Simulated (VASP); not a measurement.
# PrBe3Si (Cmmm) in VASP: single point with PBE

Aim: the single point of PrBe3Si with PBE.

All numbers are computed with VASP 6.6.1; they aren't measurements. Logs are shortened: lines on timing, memory, paths and dates and some standing lists are left out, and cuts for length are marked.

**1. The cell of the first run**

It takes space group Cmmm (No. 65, orthorhombic). The conventional cell has a = 5.572 Å, b = 6.721 Å, c = 4.304 Å, α = 90.00°, β = 90.00°, γ = 90.00°. Within 3.7 Å of Pr (site symmetry mmm) lie 12 Be at 2.79 to 3.36 Å and 4 Si at 3.52 Å. Be (site symmetry 2/m) has 2 Si at 2.18 Å and 2 Be at 2.79 Å within 2.9 Å. Be (site symmetry mmm) has 2 Si at 2.15 Å and 2 Pr at 2.79 Å within 2.8 Å. Si (site symmetry mmm) has 6 Be at 2.15 to 2.18 Å within 2.8 Å.

**2. Single point, PBE**

File INCAR:

```
PREC = Accurate ; ENCUT = 600
EDIFF = 1E-6 ; ISMEAR = 0
SIGMA = 0.2 ; LREAL = F
LASPH = T ; NELM = 200
ALGO = Normal ; ISIF = 2
LWAVE = F ; LCHARG = F
GGA = PE ; NBANDS = 20
GGA_COMPAT = F ; LMAXMIX = 6
```

File KPOINTS:

```
regular mesh
0
Gamma
  4 4 4
```

File POSCAR:

```
PrBe3Si
1.0
    2.7857883355     -3.3603109881      0.0000000000
    2.7857883355      3.3603109881      0.0000000000
    0.0000000000      0.0000000000      4.3044914829
Pr Be Si
1 3 1
Direct
    0.0000000000      0.0000000000      0.5000000000
    0.5000000000      0.0000000000      0.0000000000
    0.0000000000      0.5000000000      0.0000000000
    0.5000000000      0.5000000000      0.5000000000
    0.5000000000      0.5000000000      0.0000000000
```

Potentials or basis: VASP PAW PBE potentials, release 64 (Pr, Be, Si).

Command:

```bash
cat potpaw_PBE.64/Pr/POTCAR potpaw_PBE.64/Be/POTCAR potpaw_PBE.64/Si/POTCAR > POTCAR
mpirun -np 1 vasp_std > vasp.out
```

OUTCAR:

```text
PREC = Accurate
   ENCUT = 600
   EDIFF = 1E-6
   ISMEAR = 0
   LREAL = F
   LASPH = T
   NELM = 200
   ISIF = 2
   GGA = PE

 ion  position               nearest neighbor table
   1  0.000  0.000  0.500-   4 2.79   4 2.79
   2  0.500  0.000  0.000-   5 2.18   5 2.18
   3  0.000  0.500  0.000-   5 2.18   5 2.18
   4  0.500  0.500  0.500-   5 2.15   5 2.15   1 2.79   1 2.79
   5  0.500  0.500  0.000-   4 2.15   4 2.15   2 2.18   3 2.18   2 2.18   3 2.18

  LATTYP: Found a base centered orthorhombic cell.
 ALAT       =     5.5715766710
 B/A-ratio  =     1.2062334188
 C/A-ratio  =     0.7725804987

  Lattice vectors:

 A1 = (   2.7857883355,  -3.3603109881,   0.0000000000)
 A2 = (   2.7857883355,   3.3603109881,   0.0000000000)
 A3 = (   0.0000000000,   0.0000000000,   4.3044914829)

Analysis of symmetry for initial positions (statically):
=====================================================================
 Subroutine PRICEL returns:
 Original cell was already a primitive cell.

 Routine SETGRP: Setting up the symmetry group for a
 base centered orthorhombic supercell.

 Subroutine GETGRP returns: Found  8 space group operations
 (whereof  8 operations were pure point group operations)
 out of a pool of  8 trial point group operations.

The static configuration has the point symmetry D_2h.

Analysis of symmetry for dynamics (positions and initial velocities):
=====================================================================
 Subroutine PRICEL returns:
 Original cell was already a primitive cell.

 Routine SETGRP: Setting up the symmetry group for a
 base centered orthorhombic supercell.

 Subroutine GETGRP returns: Found  8 space group operations
 (whereof  8 operations were pure point group operations)
 out of a pool of  8 trial point group operations.

The dynamic configuration has the point symmetry D_2h.

 Subroutine INISYM returns: Found  8 space group operations
 (whereof  8 operations are pure point group operations),
 and found     1 'primitive' translations

----------------------------------------------------------------------------------------

                                     Primitive cell

  volume of cell :      80.5897

  direct lattice vectors                    reciprocal lattice vectors
     2.785788335 -3.360310988  0.000000000     0.179482408 -0.148795752  0.000000000
[... 88 lines left out ...]
   EDIFF  = 0.1E-05   stopping-criterion for ELM
   LREAL  =      F    real-space projection
   EDIFFG = 0.1E-04   stopping-criterion for IOM
   NSW    =      0    number of steps for IOM
   IBRION =     -1    ionic relax: 0-MD 1-quasi-New 2-CG
   NFREE  =      0    steps in history (QN), initial steepest desc. (CG)
   ISIF   =      2    stress and relaxation
   ISYM   =      2    0-nonsym 1-usesym 2-fastsym
   POTIM  = 0.5000    time-step for ionic-motion
   TEBEG  =    0.0;   TEEND  =   0.0 temperature during run
   PSTRESS=    0.0 pullay stress
   NELECT =      23.0000    total number of electrons
   NUPDOWN=      -1.0000    fix difference up-down
   EMIN   =  10.00;   EMAX   =-10.00  energy-range for DOS
   EFERMI =   0.00;   METHOD = LEGACY
   ISMEAR =     0;   SIGMA  =   0.20  broadening in eV -4-tet -1-fermi 0-gaus
   EFERMI_NEDOS =   21; number of points for ismear=-14 and -15
   IALGO  =     38    algorithm
   IMIX   =      4    mixing-type and parameters
     AMIX     =   0.40;   BMIX     =  1.00
     AMIX_MAG =   1.60;   BMIX_MAG =  1.00
  volume/ion in A,a.u.               =      16.12       108.77
  Fermi-wavevector in a.u.,A,eV,Ry     =   1.077848  2.036838 15.806662  1.161757
  Thomas-Fermi vector in A             =   2.213771
   LORBIT       =      0    0 simple, 1 ext, 2 COOP (PROOUT), +10 PAW based schemes
   GGA     = PE    functional components
   LHFCALC =     F    Hartree Fock is set to
   AEXX    =    0.0000 exact exchange contribution
   IVDW    =     0    specifies the selected vdW correction
   LEPSILON=     F    determine dielectric tensor
   LRPA    =     F    only Hartree local field effects (RPA)
 non-spin polarized calculation
 Gauss-broadening in eV      SIGMA  =   0.20
  energy-cutoff  :      600.00
  volume of cell :       80.59
 maximum number of plane-waves:      2706
 NGX is ok and might be reduce to    36
   NGX = 17   NGY = 17   NGZ = 17

 number of electron      22.9999999 magnetization

 Free energy of the ion-electron system (eV)
  ---------------------------------------------------
  ext. energy  EPLUGINS =         0.00000000
  ---------------------------------------------------
  free energy    TOTEN  =       -19.94805000 eV

  energy without entropy =      -19.65511234  energy(sigma->0) =      -19.80158117

 E-fermi :   5.9501     XC(G=0): -10.0613

 val. band max:        5.9483285804   @ k =   0.5000  -0.0000   0.2500
 cond. band min:       5.9610397288   @ k =   0.0000   0.0000   0.5000
 fundamental gap:      0.0127111484
 Fermi energy:         5.9500557689

 k-point     1 :       0.0000    0.0000    0.0000
  band No.  band energies     occupation
      1     -29.6268      2.00000
      2     -11.7037      2.00000
      3     -11.6140      2.00000
      4     -11.5943      2.00000
      5      -4.1459      2.00000
      6       2.0850      2.00000
[... 472 lines left out ...]
     19       9.5406      0.00000
     20       9.8312      0.00000

------------------------ aborting loop because EDIFF is reached ----------------------------------------

  FORCE on cell =-STRESS in cart. coord.  units (eV):
  Direction    XX          YY          ZZ          XY          YZ          ZX
  --------------------------------------------------------------------------------------
  -------------------------------------------------------------------------------------
  Total       -1.0884422     -1.3842518     -2.0250092      0.0000000      0.0000000      0.0000000
  in kB      -21.6389676    -27.5198612    -40.2585513      0.0000000      0.0000000      0.0000000
  external PRESSURE =     -29.8057934 kB  Pullay stress =       0.0000000 kB

 VOLUME and BASIS-vectors are now :
 -----------------------------------------------------------------------------
  energy-cutoff  :      600.00
  volume of cell :       80.59
      direct lattice vectors                 reciprocal lattice vectors
     2.785788335 -3.360310988  0.000000000     0.179482408 -0.148795752  0.000000000
     2.785788335  3.360310988  0.000000000     0.179482408  0.148795752  0.000000000
     0.000000000  0.000000000  4.304491483     0.000000000  0.000000000  0.232315479

 POSITION                                       TOTAL-FORCE (eV/Angst)
 -----------------------------------------------------------------------------------
      0.00000      0.00000      2.15225         0.000000     -0.000000      0.000000
      1.39289     -1.68016      0.00000         0.000000     -0.000000      0.000000
      1.39289      1.68016      0.00000         0.000000     -0.000000      0.000000
      2.78579      0.00000      2.15225         0.000000     -0.000000      0.000000
      2.78579      0.00000      0.00000         0.000000      0.000000      0.000000
 -----------------------------------------------------------------------------------
    total drift:                               -0.000000      0.000000      0.000000

  FREE ENERGIE OF THE ION-ELECTRON SYSTEM (eV)
  ---------------------------------------------------
  free  energy   TOTEN  =       -19.9480499989 eV

  energy  without entropy=      -19.6551123359  energy(sigma->0) =      -19.80158117
```

OSZICAR:

```text
N       E                     dE             d eps       ncg     rms          rms(c)
DAV:   1     0.166203515508E+03    0.16620E+03   -0.94947E+03   912   0.187E+03
DAV:   2     0.273078048447E+01   -0.16347E+03   -0.15463E+03  1152   0.297E+02
DAV:   3    -0.240687051564E+02   -0.26799E+02   -0.25700E+02  1428   0.150E+02
DAV:   4    -0.256448599985E+02   -0.15762E+01   -0.15596E+01  1672   0.307E+01
[... 18 lines left out ...]
DAV:  23    -0.199480937340E+02    0.10303E-02   -0.12433E-03  1304   0.485E-01    0.217E-01
DAV:  24    -0.199480623657E+02    0.31368E-04   -0.84894E-05  1632   0.840E-02    0.138E-01
DAV:  25    -0.199480557857E+02    0.65799E-05   -0.44915E-06  1116   0.249E-02    0.102E-01
DAV:  26    -0.199480504151E+02    0.53706E-05   -0.65704E-06  1088   0.273E-02    0.230E-02
DAV:  27    -0.199480499989E+02    0.41615E-06   -0.61488E-07   612   0.159E-02
   1 F= -.19948050E+02 E0= -.19801581E+02  d E =-.292938E+00
```

Wall time 2.2 min (1 thread of Intel Xeon 8259CL, shared host); peak memory 0.24 GiB.

Results:

```yaml
Free_energy: -19.9480 eV
Pressure: -3.0 GPa
```

Stress tensor (GPa, compression positive):
```
-2.16  0.00  0.00
 0.00 -2.75  0.00
 0.00  0.00 -4.03
```

Caveat: the k points lie up to 0.37 Å⁻¹ apart; spin-orbit coupling is left out, which moves the levels of the heavy elements; without U or exact exchange the f levels are misplaced, which can close gaps and shift moments and volumes. Spin polarisation is off, so any magnetic state and its effect on volume and gap are missing.
